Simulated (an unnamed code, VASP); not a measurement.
**GaP: VASP beside the unnamed code**

File INCAR:

```
PREC = Accurate ; ENCUT = 520
EDIFF = 1E-7 ; ISMEAR = 0
SIGMA = 0.02 ; LREAL = False
LASPH = True ; NELM = 60
ALGO = Normal ; ISIF = 2
LWAVE = False ; LCHARG = False
GGA = PE ; IBRION = 2
NSW = 60 ; EDIFFG = -0.01
KPAR = 4
```

KPOINTS

```
Automatic mesh
0
Gamma
  9 9 9
```

The input POSCAR:

```
GaP
1.0
    1.9430151755      1.1218003346      6.4308101003
   -1.9430151755      1.1218003346      6.4308101003
    0.0000000000     -2.2436006692      6.4308101003
Ga P
2 2
Direct
    0.4353720000      0.4353720000      0.4353720000
    0.5646280000      0.5646280000      0.5646280000
    0.0573890000      0.0573890000      0.0573890000
    0.9426110000      0.9426110000      0.9426110000
```

Input for the unnamed code:

```yaml
crystal:
  lattice:
    - [1.9430151755, 1.1218003346, 6.4308101003]
    - [-1.9430151755, 1.1218003346, 6.4308101003]
    - [0.0, -2.2436006692, 6.4308101003]
  atoms:
    - { symbol: Ga, position: [0.435372, 0.435372, 0.435372] }
    - { symbol: Ga, position: [0.564628, 0.564628, 0.564628] }
    - { symbol: P, position: [0.057389, 0.057389, 0.057389] }
    - { symbol: P, position: [0.942611, 0.942611, 0.942611] }
basis:
  ecutwfc: 420
kpoints:
  mp_grid: { grid: [9, 9, 9] }
hamiltonian:
  xc: pbe
scf:
  occupations: { method: gaussian, width: 0.02 }
output:
  forces: true
  stress: true
  eigenvalues: true
relax:
  adjacent_minimum: "off"
  f_tol: 0.01
  max_steps: 40
```

Alike in both runs: task relaxation of the atoms; functional PBE; k mesh 9 × 9 × 9; occupations gaussian, width 0.02 eV; no spin polarisation.

```csv
,VASP,unnamed code
version,VASP 6.6.1,unnamed code
potentials or method,"VASP PAW PBE potentials, release 64 (Ga_d, P)","scalar-relativistic, plane waves, PAW"
plane-wave cutoff (eV),520,420
valence electrons in the cell,36,36
```

```tsv
	VASP	unnamed code	unnamed code less VASP
gap on the k mesh at the Fermi level, each at its own relaxed structure (eV)	0.93	0.93	-0.003
```

The unnamed code's warnings: stress scf threshold loose.

Run times:

- unnamed code: 24 s of wall time on 1 thread of an Arm Neoverse V1, started by `dft run input.yaml --threads 1 --pin off --max-ram 2560MiB --backend cpu --events-out ev --progress --plain --runs-dir out`.

Each time is that of a single run on a shared host, so it is rough. The unnamed code's time covers its whole relaxation, of 3 steps. The unnamed code was a development build. These times show the scale of the cost.
